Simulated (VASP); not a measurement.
# Sr3Zn in VASP: further runs, part 2 of 3

VASP 6.6.1. The steps go on from the part before.

## Step 3: Single point, PBE

This run uses another cell than the first one, of 41.96 Å³/atom.

INCAR

```
PREC     = Accurate       # precision mode
ENCUT    = 520            # plane-wave cutoff, eV
EDIFF    = 1E-6           # SCF threshold, eV
ISMEAR   = -1             # smearing method
SIGMA    = 0.05           # smearing width, eV
LREAL    = F              # projectors in reciprocal space
LASPH    = T              # aspherical terms in the spheres
NELM     = 60             # most SCF steps
ALGO     = Normal         # electronic algorithm
ISIF     = 2              # what is computed and relaxed
LWAVE    = F              # write WAVECAR
LCHARG   = F              # write CHGCAR
GGA      = PE             # functional
NBANDS   = 29             # bands
```

KPOINTS

```
Automatic mesh
0
Gamma
  5 5 5
```

POSCAR

```
Sr3Zn
1.0
    5.5162340643      0.0000000000      0.0000000000
    0.0000000000      5.5162340643      0.0000000000
    0.0000000000      0.0000000000      5.5162340643
Sr Zn
3 1
Direct
    0.0000000000      0.5000000000      0.5000000000
    0.5000000000      0.5000000000      0.0000000000
    0.5000000000      0.0000000000      0.5000000000
    0.0000000000      0.0000000000      0.0000000000
```

Potentials or basis: VASP PAW PBE potentials, release 64 (Sr_sv, Zn).

Run with:

```sh
$ cat potpaw_PBE.64/Sr_sv/POTCAR potpaw_PBE.64/Zn/POTCAR > POTCAR
$ mpirun -np 1 vasp_std > vasp.out
```

OUTCAR:

```text
PREC = Accurate
   ENCUT = 520
   EDIFF = 1E-6
   ISMEAR = -1
   LREAL = F
   LASPH = T
   NELM = 60
   ISIF = 2
   GGA = PE

 ion  position               nearest neighbor table
   1  0.000  0.500  0.500-   2 3.90   3 3.90   4 3.90   2 3.90   4 3.90   3 3.90   4 3.90   4 3.90
                             2 3.90   3 3.90   2 3.90   3 3.90
   2  0.500  0.500  0.000-   1 3.90   3 3.90   4 3.90   1 3.90   3 3.90   3 3.90   4 3.90   3 3.90
                             1 3.90   4 3.90   1 3.90   4 3.90
   3  0.500  0.000  0.500-   1 3.90   2 3.90   4 3.90   2 3.90   4 3.90   1 3.90   2 3.90   2 3.90
                             1 3.90   4 3.90   4 3.90   1 3.90
   4  0.000  0.000  0.000-   1 3.90   2 3.90   3 3.90   1 3.90   3 3.90   1 3.90   2 3.90   1 3.90
                             2 3.90   3 3.90   3 3.90   2 3.90

  LATTYP: Found a simple cubic cell.
 ALAT       =     5.5162340643

  Lattice vectors:

 A1 = (   5.5162340643,   0.0000000000,   0.0000000000)
 A2 = (   0.0000000000,   5.5162340643,   0.0000000000)
 A3 = (   0.0000000000,   0.0000000000,   5.5162340643)

Analysis of symmetry for initial positions (statically):
=====================================================================
 Subroutine PRICEL returns:
 Original cell was already a primitive cell.

 Routine SETGRP: Setting up the symmetry group for a
 simple cubic supercell.

 Subroutine GETGRP returns: Found 48 space group operations
 (whereof 48 operations were pure point group operations)
 out of a pool of 48 trial point group operations.

The static configuration has the point symmetry O_h .

Analysis of symmetry for dynamics (positions and initial velocities):
=====================================================================
 Subroutine PRICEL returns:
 Original cell was already a primitive cell.

 Routine SETGRP: Setting up the symmetry group for a
 simple cubic supercell.

 Subroutine GETGRP returns: Found 48 space group operations
 (whereof 48 operations were pure point group operations)
 out of a pool of 48 trial point group operations.

The dynamic configuration has the point symmetry O_h .

 Subroutine INISYM returns: Found 48 space group operations
 (whereof 48 operations are pure point group operations),
 and found     1 'primitive' translations

----------------------------------------------------------------------------------------

                                     Primitive cell

  volume of cell :     167.8526

  direct lattice vectors                    reciprocal lattice vectors
     5.516234064  0.000000000  0.000000000     0.181283098  0.000000000  0.000000000
     0.000000000  5.516234064  0.000000000     0.000000000  0.181283098  0.000000000
     0.000000000  0.000000000  5.516234064     0.000000000  0.000000000  0.181283098

  length of vectors
     5.516234064  5.516234064  5.516234064     0.181283098  0.181283098  0.181283098

  position of ions in fractional coordinates (direct lattice)
     0.000000000  0.500000000  0.500000000
     0.500000000  0.500000000  0.000000000
     0.500000000  0.000000000  0.500000000
     0.000000000  0.000000000  0.000000000

  ion indices of the primitive-cell ions
   primitive index   ion index
                 1           1
                 2           2
                 3           3
                 4           4

[... 26 lines left out ...]
 Following reciprocal coordinates:
            Coordinates               Weight
  0.000000  0.000000  0.000000      1.000000
  0.200000  0.000000  0.000000      6.000000
  0.400000  0.000000  0.000000      6.000000
  0.200000  0.200000  0.000000     12.000000
  0.400000  0.200000  0.000000     24.000000
  0.400000  0.400000  0.000000     12.000000
  0.200000  0.200000  0.200000      8.000000
  0.400000  0.200000  0.200000     24.000000
  0.400000  0.400000  0.200000     24.000000
  0.400000  0.400000  0.400000      8.000000
   k-points           NKPTS =     10   k-points in BZ     NKDIM =     10   number of bands    NBANDS=     29
   number of dos      NEDOS =    301   number of ions     NIONS =      4
   total plane-waves  NPLWV =  74088
   dimension x,y,z NGX =    42 NGY =   42 NGZ =   42
   dimension x,y,z NGXF=    84 NGYF=   84 NGZF=   84
   ions per type =               3   1
   NGX,Y,Z   is equivalent  to a cutoff of  12.66, 12.66, 12.66 a.u.
   NGXF,Y,Z  is equivalent  to a cutoff of  25.32, 25.32, 25.32 a.u.
 SYSTEM =  unknown system
   PREC   = accura    normal or accurate (medium, high low for compatibility)
   ISTART =      0    job   : 0-new  1-cont  2-samecut
   ICHARG =      2    charge: 1-file 2-atom 10-const
   ISPIN  =      1    spin polarized calculation?
   LNONCOLLINEAR =      F non collinear calculations
   LSORBIT =      F    spin-orbit coupling
   LASPH  =      T    aspherical Exc in radial PAW
   ENCUT  =  520.0 eV  38.22 Ry    6.18 a.u.  10.26 10.26 10.26*2*pi/ulx,y,z
   NELM   =     60;   NELMIN=  2; NELMDL= -5     # of ELM steps
   EDIFF  = 0.1E-05   stopping-criterion for ELM
   LREAL  =      F    real-space projection
   EDIFFG = 0.1E-04   stopping-criterion for IOM
   NSW    =      0    number of steps for IOM
   IBRION =     -1    ionic relax: 0-MD 1-quasi-New 2-CG
   NFREE  =      0    steps in history (QN), initial steepest desc. (CG)
   ISIF   =      2    stress and relaxation
   ISYM   =      2    0-nonsym 1-usesym 2-fastsym
   POTIM  = 0.5000    time-step for ionic-motion
   TEBEG  =    0.0;   TEEND  =   0.0 temperature during run
   PSTRESS=    0.0 pullay stress
   NELECT =      42.0000    total number of electrons
   NUPDOWN=      -1.0000    fix difference up-down
   EMIN   =  10.00;   EMAX   =-10.00  energy-range for DOS
   EFERMI =   0.00;   METHOD = LEGACY
   ISMEAR =    -1;   SIGMA  =   0.05  broadening in eV -4-tet -1-fermi 0-gaus
   EFERMI_NEDOS =   21; number of points for ismear=-14 and -15
   IALGO  =     38    algorithm
   IMIX   =      4    mixing-type and parameters
     AMIX     =   0.40;   BMIX     =  1.00
     AMIX_MAG =   1.60;   BMIX_MAG =  1.00
  volume/ion in A,a.u.               =      41.96       283.18
  Fermi-wavevector in a.u.,A,eV,Ry     =   1.031609  1.949459 14.479561  1.064218
  Thomas-Fermi vector in A             =   2.165766
   LORBIT       =      0    0 simple, 1 ext, 2 COOP (PROOUT), +10 PAW based schemes
   GGA     = PE    functional components
   LHFCALC =     F    Hartree Fock is set to
   AEXX    =    0.0000 exact exchange contribution
   IVDW    =     0    specifies the selected vdW correction
   LEPSILON=     F    determine dielectric tensor
   LRPA    =     F    only Hartree local field effects (RPA)
 non-spin polarized calculation
  energy-cutoff  :      520.00
  volume of cell :      167.85
 maximum number of plane-waves:      4553
 NGX is ok and might be reduce to    42
   NGX = 21   NGY = 21   NGZ = 21

 number of electron      42.0000005 magnetization

 Free energy of the ion-electron system (eV)
  ---------------------------------------------------
  ext. energy  EPLUGINS =         0.00000000
  ---------------------------------------------------
  free energy    TOTEN  =        -5.71670523 eV

  energy without entropy =       -5.66426121  energy(sigma->0) =       -5.69048322

 E-fermi :   1.7619     XC(G=0):  -7.9897

 val. band max:        1.7270392458   @ k =   0.4000   0.2000   0.2000
 cond. band min:       1.7874418592   @ k =   0.2000   0.2000   0.2000
 fundamental gap:      0.0604026134
 Fermi energy:         1.7619130823

 k-point     1 :       0.0000    0.0000    0.0000
  band No.  band energies     occupation
      1     -34.6236      2.00000
      2     -34.5774      2.00000
      3     -34.5774      2.00000
      4     -16.7680      2.00000
      5     -16.7680      2.00000
      6     -16.7680      2.00000
[... 309 lines left out ...]
     28       4.4481      0.00000
     29       4.9123      0.00000

------------------------ aborting loop because EDIFF is reached ----------------------------------------

  FORCE on cell =-STRESS in cart. coord.  units (eV):
  Direction    XX          YY          ZZ          XY          YZ          ZX
  --------------------------------------------------------------------------------------
  -------------------------------------------------------------------------------------
  Total       -0.1953799     -0.1953799     -0.1953799     -0.0000000      0.0000000      0.0000000
  in kB       -1.8649290     -1.8649290     -1.8649290     -0.0000000      0.0000000      0.0000000
  external PRESSURE =      -1.8649290 kB  Pullay stress =       0.0000000 kB

 VOLUME and BASIS-vectors are now :
 -----------------------------------------------------------------------------
  energy-cutoff  :      520.00
  volume of cell :      167.85
      direct lattice vectors                 reciprocal lattice vectors
     5.516234064  0.000000000  0.000000000     0.181283098  0.000000000  0.000000000
     0.000000000  5.516234064  0.000000000     0.000000000  0.181283098  0.000000000
     0.000000000  0.000000000  5.516234064     0.000000000  0.000000000  0.181283098

 POSITION                                       TOTAL-FORCE (eV/Angst)
 -----------------------------------------------------------------------------------
      0.00000      2.75812      2.75812         0.000000      0.000000      0.000000
      2.75812      2.75812      0.00000         0.000000      0.000000      0.000000
      2.75812      0.00000      2.75812         0.000000      0.000000      0.000000
      0.00000      0.00000      0.00000         0.000000      0.000000      0.000000
 -----------------------------------------------------------------------------------
    total drift:                                0.000000     -0.000000     -0.000000

  FREE ENERGIE OF THE ION-ELECTRON SYSTEM (eV)
  ---------------------------------------------------
  free  energy   TOTEN  =        -5.7167052260 eV

  energy  without entropy=       -5.6642612134  energy(sigma->0) =       -5.69048322
```

Run time: 52 s. Hardware: 1 thread of Intel Xeon Platinum 8259CL at 2.50GHz (Skylake/Cascade Lake), shared host; peak memory 0.26 GiB.

Results:

```
Free energy            : -5.7167 eV
Pressure               : -0.2 GPa
Band gap on the k mesh : zero (bands 21 and 22 overlap by 0.43 eV)
```

## Step 4: Single point, PBE

This run uses another cell than the first one, of 42.79 Å³/atom.

INCAR

```
  ALGO = Normal
  EDIFF = 1E-6
  ENCUT = 520
  GGA = PE
  ISIF = 2
  ISMEAR = -1
  LASPH = True
  LCHARG = False
  LREAL = False
  LWAVE = False
  NBANDS = 29
  NELM = 60
  PREC = Accurate
  SIGMA = 0.05
```

KPOINTS

```
k-points
0
Gamma
  5 5 5
```

POSCAR

```
Sr3Zn
1.0
    5.5520547697      0.0000000000      0.0000000000
    0.0000000000      5.5520547697      0.0000000000
    0.0000000000      0.0000000000      5.5520547697
Sr Zn
3 1
Direct
    0.0000000000      0.5000000000      0.5000000000
    0.5000000000      0.5000000000      0.0000000000
    0.5000000000      0.0000000000      0.5000000000
    0.0000000000      0.0000000000      0.0000000000
```

Run with:

```sh
$ cat potpaw_PBE.64/Sr_sv/POTCAR potpaw_PBE.64/Zn/POTCAR > POTCAR
$ mpirun -np 1 vasp_std > vasp.out
```

Wall time 41 s (1 thread of Intel Xeon Platinum 8259CL at 2.50GHz (Skylake/Cascade Lake), shared host); peak memory 0.27 GiB.

The run converged. Its results:

```
Free energy            : -5.7105 eV
Pressure               : -0.4 GPa
Band gap on the k mesh : zero (bands 21 and 22 overlap by 0.44 eV)
```

Levels at points of the mesh, in eV from the Fermi level:
| k point | band 19 | band 20 | band 21 | band 22 | band 23 | band 24 |
| --- | --- | --- | --- | --- | --- | --- |
| (0.00, 0.00, 0.00) | -1.67 | 0.14 | 0.14 | 0.79 | 0.79 | 0.79 |

## Step 5: Single point, PBE

This run uses another cell than the first one, of 43.61 Å³/atom.

INCAR

```
SYSTEM = Sr3Zn
  PREC = Accurate
  ENCUT = 520
  EDIFF = 1E-7
  ISMEAR = -1
  SIGMA = 0.05
  LREAL = .False.
  LASPH = .True.
  NELM = 80
  ALGO = Normal
  ISIF = 2
  LWAVE = .False.
  LCHARG = .False.
  GGA = PE
  NBANDS = 29
```

KPOINTS

```
Automatic mesh
0
Gamma
  5 5 5
  0 0 0
```

POSCAR

```
Sr3Zn
1.0
    5.5874191293      0.0000000000      0.0000000000
    0.0000000000      5.5874191293      0.0000000000
    0.0000000000      0.0000000000      5.5874191293
Sr Zn
3 1
Direct
    0.0000000000      0.5000000000      0.5000000000
    0.5000000000      0.5000000000      0.0000000000
    0.5000000000      0.0000000000      0.5000000000
    0.0000000000      0.0000000000      0.0000000000
```

Run with:

```sh
$ cat potpaw_PBE.64/Sr_sv/POTCAR potpaw_PBE.64/Zn/POTCAR > POTCAR
$ mpirun -np 1 vasp_std > vasp.out
```

Wall time 60 s (1 thread of Intel Xeon Platinum 8259CL at 2.50GHz (Skylake/Cascade Lake), shared host); peak memory 0.27 GiB.

It converged, with:

| Quantity | Value |
| --- | --- |
| Free energy | -5.6994 eV |
| Pressure | -0.7 GPa |
| Band gap on the k mesh | zero (bands 21 and 22 overlap by 0.44 eV) |

Levels at points of the mesh, in eV from the Fermi level:
| k point | band 19 | band 20 | band 21 | band 22 | band 23 | band 24 |
| --- | --- | --- | --- | --- | --- | --- |
| (0.00, 0.00, 0.00) | -1.66 | 0.14 | 0.14 | 0.79 | 0.79 | 0.79 |

(Part 2 of 3 ends here.)
